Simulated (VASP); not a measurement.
# Ga (I4/mmm) in VASP: further runs, part 3 of 3

VASP 6.6.1. The steps go on from the part before.

### Step 4. Electric field gradients, LDA (equal xx and yy strain of +3 %)

The input, INCAR:

```
PREC = Accurate
ENCUT = 400
EDIFF = 1E-8
ISMEAR = -1
SIGMA = 0.05
LREAL = False
LASPH = True
NELM = 120
ALGO = Normal
ISIF = 2
LWAVE = False
LCHARG = False
LEFG = True
ISYM = 0
NBANDS = 12
GGA_COMPAT = False
```

The input, KPOINTS:

```
regular mesh
0
Gamma
  14 14 16
```

The input, POSCAR:

```
Ga
1.0
   -1.4461200000      1.4461200000      2.2290000000
    1.4461200000     -1.4461200000      2.2290000000
    1.4461200000      1.4461200000     -2.2290000000
Ga
1
Direct
    0.0000000000      0.0000000000      0.0000000000
```

Potentials or basis: VASP PAW LDA potentials, release 64 (Ga_d).

Started as:

```sh
> cat potpaw_LDA.64/Ga_d/POTCAR > POTCAR
> mpirun -np 1 vasp_std > vasp.out
```

OUTCAR:

```text
PREC = Accurate
   ENCUT = 400
   EDIFF = 1E-8
   ISMEAR = -1
   LREAL = False
   LASPH = True
   NELM = 120
   ISIF = 2
   ISYM = 0

 ion  position               nearest neighbor table
   1  0.000  0.000  0.000-

IMPORTANT INFORMATION: All symmetrisations will be switched off!
NOSYMM: (Re-)initialisation of all symmetry stuff for point group C_1.

----------------------------------------------------------------------------------------

                                     Primitive cell

  volume of cell :      18.6457

  direct lattice vectors                    reciprocal lattice vectors
    -1.446120000  1.446120000  2.229000000     0.000000000  0.345752773  0.224315837
     1.446120000 -1.446120000  2.229000000     0.345752773  0.000000000  0.224315837
     1.446120000  1.446120000 -2.229000000     0.345752773  0.345752773  0.000000000

  length of vectors
     3.025056546  3.025056546  3.025056546     0.412143876  0.412143876  0.488968261

  position of ions in fractional coordinates (direct lattice)
     0.000000000  0.000000000  0.000000000

  ion indices of the primitive-cell ions
   primitive index   ion index
                 1           1

----------------------------------------------------------------------------------------

 KPOINTS: regular mesh

Automatic generation of k-mesh.
 Grid dimensions read from file:
 generate k-points for:   14   14   16

 Generating k-lattice:

  Cartesian coordinates                     Fractional coordinates (reciprocal lattice)
     0.000000000  0.024696627  0.016022560     0.071428571  0.000000000 -0.000000000
[... 146 lines left out ...]
     10      21.4095      0.00000
     11      21.5628      0.00000
     12      21.8900      0.00000
[... 331 lines left out ...]
 k-point    24 :       0.0714    0.1429    0.0000
  band No.  band energies     occupation
      1      -9.6238      2.00000
      2      -9.5584      2.00000
      3      -9.5351      2.00000
      4      -9.4990      2.00000
      5      -9.4240      2.00000
      6      -4.9040      2.00000
      7      12.5305      0.00000
      8      14.7690      0.00000
      9      17.0950      0.00000
     10      20.4170      0.00000
     11      21.1275      0.00000
     12      22.8703      0.00000

 [... further k-points ...]

------------------------ aborting loop because EDIFF is reached ----------------------------------------

  FORCE on cell =-STRESS in cart. coord.  units (eV):
  Direction    XX          YY          ZZ          XY          YZ          ZX
  --------------------------------------------------------------------------------------
  -------------------------------------------------------------------------------------
  Total       -0.5844308     -0.5844310     -0.5542575      0.0022686      0.0207863      0.0207862
  in kB      -50.2186414    -50.2186546    -47.6259299      0.1949349      1.7861104      1.7861065
  external PRESSURE =     -49.3544086 kB  Pullay stress =       0.0000000 kB

 VOLUME and BASIS-vectors are now :
 -----------------------------------------------------------------------------
  energy-cutoff  :      400.00
  volume of cell :       18.65
      direct lattice vectors                 reciprocal lattice vectors
    -1.446120000  1.446120000  2.229000000     0.000000000  0.345752773  0.224315837
     1.446120000 -1.446120000  2.229000000     0.345752773  0.000000000  0.224315837
     1.446120000  1.446120000 -2.229000000     0.345752773  0.345752773  0.000000000

 POSITION                                       TOTAL-FORCE (eV/Angst)
 -----------------------------------------------------------------------------------
      0.00000      0.00000      0.00000        -0.000000      0.000000      0.000000
 -----------------------------------------------------------------------------------
    total drift:                               -0.000000      0.000000      0.000000

  FREE ENERGIE OF THE ION-ELECTRON SYSTEM (eV)
  ---------------------------------------------------
  free  energy   TOTEN  =        -3.5410175694 eV

  energy  without entropy=       -3.5378340375  energy(sigma->0) =       -3.53942580

 Electric field gradients (V/A^2)
---------------------------------------------------------------------
 ion       V_xx      V_yy      V_zz      V_xy      V_xz      V_yz
---------------------------------------------------------------------
   1      -8.021    -8.021    16.043    -0.264     0.142     0.142
---------------------------------------------------------------------

 Electric field gradients after diagonalization (V/A^2)
 (convention: |V_zz| > |V_xx| > |V_yy|)
----------------------------------------------------------------------
 ion       V_xx      V_yy      V_zz     asymmetry (V_yy - V_xx)/ V_zz
----------------------------------------------------------------------
   1      -8.287    -7.757    16.045       0.033
----------------------------------------------------------------------

           NMR quadrupolar parameters

 Cq : quadrupolar parameter    Cq=e*Q*V_zz/h
 eta: asymmetry parameters     (V_yy - V_xx)/ V_zz
 Q  : nuclear electric quadrupole moment in mb (millibarn)
----------------------------------------------------------------------
 ion       Cq(MHz)       eta       Q (mb)
----------------------------------------------------------------------
   1       0.039       0.033       1.000
----------------------------------------------------------------------
```

OSZICAR:

```text
N       E                     dE             d eps       ncg     rms          rms(c)
DAV:   1     0.394513978813E+02    0.39451E+02   -0.59363E+03 40512   0.164E+03
DAV:   2    -0.167223980230E+01   -0.41124E+02   -0.39665E+02 39948   0.235E+02
DAV:   3    -0.356148591104E+01   -0.18892E+01   -0.18854E+01 43312   0.424E+01
DAV:   4    -0.357640922801E+01   -0.14923E-01   -0.14922E-01 43520   0.404E+00
DAV:   5    -0.357656816381E+01   -0.15894E-03   -0.15893E-03 44752   0.392E-01    0.843E-01
DAV:   6    -0.354847418921E+01    0.28094E-01   -0.41609E-02 46740   0.403E+00    0.408E-01
DAV:   7    -0.354178499361E+01    0.66892E-02   -0.70635E-03 49728   0.130E+00    0.114E-01
DAV:   8    -0.354101848118E+01    0.76651E-03   -0.73570E-04 48172   0.464E-01    0.853E-03
DAV:   9    -0.354101755478E+01    0.92640E-06   -0.59035E-06 46248   0.380E-02    0.277E-03
DAV:  10    -0.354101757558E+01   -0.20804E-07   -0.13771E-07 44204   0.503E-03    0.265E-04
DAV:  11    -0.354101756943E+01    0.61518E-08   -0.48360E-09 31876   0.116E-03
   1 F= -.35410176E+01 E0= -.35394258E+01  d E =-.318353E-02
```

stdout:

```text
POSCAR found type information on POSCAR Ga
 POSCAR found :  1 types and       1 ions
 scaLAPACK will be used
 LDA part: xc-table for (Slater(with rela. corr.)+CA(PZ))
 , standard interpolation
 -----------------------------------------------------------------------------
|                                                                             |
[... 18 lines left out ...]
 FFT: planning ... GRIDC
 FFT: planning ... GRID_SOFT
 FFT: planning ... GRID
 WAVECAR not read
 entering main loop
ion   1

     0.0000481     0.2453328    -0.1246350   -12.8607865    -0.1246315     0.0000014
     0.0000628     0.2453294    -0.1246326   -12.8605763    -0.1246291     0.0000014
     0.0000820     0.2453243    -0.1246289   -12.8602589    -0.1246254     0.0000014
     0.0001070     0.2453167    -0.1246233   -12.8597818    -0.1246198     0.0000014
```

Wall time 3 min (1 thread of Oxide Virtual Turin-like, shared host); peak memory 0.28 GiB.

Results:

```
Free energy                             : -3.5410 eV
Pressure                                : -4.9 GPa
Band gap on the k mesh                  : zero (an odd number of electrons rules out a gap without spin polarisation)
Largest electric field gradient by atom : Ga +16.0 V/Å²
```

Levels at points of the mesh, in eV from the Fermi level:
```
           k point  band 3  band 4  band 5  band 6  band 7  band 8  band 9  band 10
(0.00, 0.00, 0.00)  -14.99  -14.94  -14.85  -11.16   12.16   12.16   12.21    15.98
(0.50, 0.00, 0.00)  -14.97  -14.80  -14.77   -5.01   -3.99    8.66   10.80    13.01
(0.00, 0.50, 0.00)  -14.97  -14.80  -14.77   -5.01   -3.99    8.66   10.80    13.01
(0.50, 0.50, 0.00)  -14.80  -14.79  -14.72   -2.21   -1.81    4.15    4.82     8.07
(0.00, 0.00, 0.50)  -14.80  -14.79  -14.72   -2.21   -1.81    4.15    4.82     8.07
(0.50, 0.00, 0.50)  -14.97  -14.80  -14.77   -5.01   -3.99    8.66   10.80    13.01
(0.00, 0.50, 0.50)  -14.97  -14.80  -14.77   -5.01   -3.99    8.66   10.80    13.01
(0.50, 0.50, 0.50)  -14.78  -14.77  -14.77   -3.56   -3.22    5.88    5.88     9.33
```

Electric field gradients, principal values (V/Å²):
| atom | least | middle | greatest (by size) |
| --- | --- | --- | --- |
| 1 Ga | -7.757 | -8.287 | 16.045 |

Caveat: the cell differs from its parent crystal (equal xx and yy strain of +3 %); the cell stands under tension; without QUAD_EFG the Cq values of the log hold for a quadrupole moment of 1 mb, not for the nuclei.

### Step 5. The runs side by side

```csv
cell,cutoff (eV),gap on the mesh (eV),pressure (GPa)
"a = 2.975 Å, angles 123.9, 123.9, 83.4°, 1 atom",520,none,-1.0
"a = 3.002 Å, angles 124.2, 124.2, 82.8°, 1 atom",520,none,-2.1
"a = 3.025 Å, angles 122.9, 122.9, 85.1°, 1 atom",400,none,-4.9
```

Alike in all rows: task electric field gradients; level LDA; potentials or basis VASP PAW LDA potentials, release 64 (Ga_d); no spin polarisation; k mesh 14 × 14 × 16; smearing fermi-dirac 0.05 eV.

Caveats: the cell stands under tension (at least some runs).

Absolute energies hang on the potentials; compare differences alone.
